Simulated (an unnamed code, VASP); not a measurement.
## PbO2: VASP beside the unnamed code

```
Pb O
1.0
     4.99817    0.00000    0.00000
     0.00000    4.99817    0.00000
     0.00000    0.00000    3.41181
Pb O
2 4
Direct
  0.00000 0.00000 0.00000
  0.50000 0.50000 0.50000
  0.30763 0.30763 0.00000
  0.19237 0.80763 0.50000
  0.80763 0.19237 0.50000
  0.69237 0.69237 0.00000
```

Alike in both runs: functional PBEsol; k mesh 8 × 8 × 10; occupations gaussian, width 0.1 eV; no spin polarisation.

The unnamed code relaxed the structure, and its values are those at the end. VASP's run is a single point on that final structure, the one shown.

|  | VASP | unnamed code |
| --- | --- | --- |
| version | VASP 6.6.1 | unnamed code |
| potentials or method | VASP PAW PBE potentials, release 64 (Pb_d, O) | scalar-relativistic, plane waves, PAW |
| plane-wave cutoff (eV) | 520 | 420 |
| valence electrons in the cell | 52 | 52 |

|  | VASP | unnamed code | unnamed code less VASP |
| --- | --- | --- | --- |
| pressure (GPa) | 0.2 | 0.0 | -0.19 |
| rms of the force components (eV/Å) | 0.005 | 0.000 | -0.0045 |

VASP's potentials were made for PBE, not for PBEsol, and the unnamed code warns of the same on its side.

Spin-orbit coupling is off throughout.

Run times:

|  | VASP | unnamed code |
| --- | --- | --- |
| wall time | not given | 4.5 s |
| run on | 1 core | 4 threads |
| processor | Intel Xeon 6975P-C (Granite Rapids) | Intel Xeon 6975P-C (Granite Rapids) |
| launch command | `mpirun -np 1 vasp_std > vasp.out` | `dft run input.yaml --threads 4 --pin off --max-ram 10240MiB --backend cpu --events-out ev --progress --plain --runs-dir out` |

Each run was timed once on a host shared with other jobs, which can slow it. The unnamed code's time covers its whole relaxation, of 2 steps. The unnamed code was a development build. These times show the scale of the cost.
